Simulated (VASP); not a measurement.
Input of a VASP 6.6.1 run:

File INCAR:

```
SYSTEM = Si3Cl2
PREC = Accurate
ENCUT = 500
EDIFF = 1E-6
ISMEAR = 0
SIGMA = 0.2
LREAL = .False.
LASPH = .True.
NELM = 120
ALGO = Normal
ISIF = 2
LWAVE = .False.
LCHARG = .True.
GGA = PE
LELF = .True.
LVHAR = .True.
NBANDS = 21
GGA_COMPAT = .False.
```

Contents of KPOINTS:

```
regular mesh
0
Gamma
  4 4 4
  0 0 0
```

Contents of POSCAR:

```
Si3Cl2
1.0
    3.3178866728      1.9155827620      2.6139789352
   -3.3178866728      1.9155827620      2.6139789352
    0.0000000000     -3.8311655290      2.6139789315
Si Cl
3 2
Direct
    0.5000000000      0.2606587184      0.7393412816
    0.7393412816      0.5000000000      0.2606587184
    0.2606587184      0.7393412816      0.5000000000
    0.1777046098      0.1777046098      0.1777046098
    0.8222953902      0.8222953902      0.8222953902
```

Potentials or basis: VASP PAW PBE potentials, release 64 (Si, Cl).

Command:

```bash
$ cat potpaw_PBE.64/Si/POTCAR potpaw_PBE.64/Cl/POTCAR > POTCAR
$ mpirun -np 1 vasp_std > vasp.out
```

**Question.** Predict the largest force.

**Answer.** 0.017 eV/Å.

**Question.** What does it give for the band gap on the k mesh?

**Answer.** Zero (bands 13 and 14 overlap by 1.28 eV).

Stress tensor (GPa, compression positive):
```
-0.39  0.00  0.00
 0.00 -0.39  0.00
 0.00  0.00  0.36
```

The PBE single point behind this (5 atoms in its input) took 21 s on one MPI rank of Intel Xeon Platinum 8488C (Sapphire Rapids). The host was shared with other jobs, which can slow a run.
